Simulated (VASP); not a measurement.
A run of VASP 6.6.1 is set up as follows.

File INCAR:

```
SYSTEM = YIn
PREC     = Accurate       ! precision mode
ENCUT    = 500            ! plane-wave cutoff, eV
EDIFF    = 1E-6           ! SCF threshold, eV
ISMEAR   = 0              ! smearing method
SIGMA    = 0.15           ! smearing width, eV
LREAL    = .FALSE.        ! projectors in reciprocal space
LASPH    = .TRUE.         ! aspherical terms in the spheres
NELM     = 120            ! most SCF steps
ALGO     = Normal         ! electronic algorithm
ISIF     = 2              ! what is computed and relaxed
LWAVE    = .FALSE.        ! write WAVECAR
LCHARG   = .FALSE.        ! write CHGCAR
GGA      = CA             ! functional
NBANDS   = 19             ! bands
GGA_COMPAT= .FALSE.
```

The input KPOINTS:

```
regular mesh
0
G
  14 14 12
  0 0 0
```

POSCAR

```
YIn
1.0
    3.5424350136      0.0000000000      0.0000000000
    0.0000000000      3.5424350136      0.0000000000
    0.0000000000      0.0000000000      4.1949607700
Y In
1 1
Direct
    0.0000000000      0.0000000000      0.0000000000
    0.5000000000      0.5000000000      0.5000000000
```

Potentials or basis: VASP PAW LDA potentials, release 64 (Y_sv, In_d).

Launch:

```sh
$ cat potpaw_LDA.64/Y_sv/POTCAR potpaw_LDA.64/In_d/POTCAR > POTCAR
$ mpirun -np 1 vasp_std > vasp.out
```

What does it give for the pressure?

-4.2 GPa.

Estimate the band gap on the k mesh.

zero (bands 12 and 13 overlap by 2.69 eV).

Stress tensor (GPa, compression positive):
```
-4.22  0.00  0.00
 0.00 -4.22  0.00
 0.00  0.00 -4.11
```

Caveat: the cell stands under tension; spin-orbit coupling is left out, which moves the levels of the heavy elements.

Time and hardware: the LDA single point behind this (2 atoms in its input) took 4.3 min on one MPI rank of Intel Xeon (Emerald Rapids). The host was shared, so the time is rough.
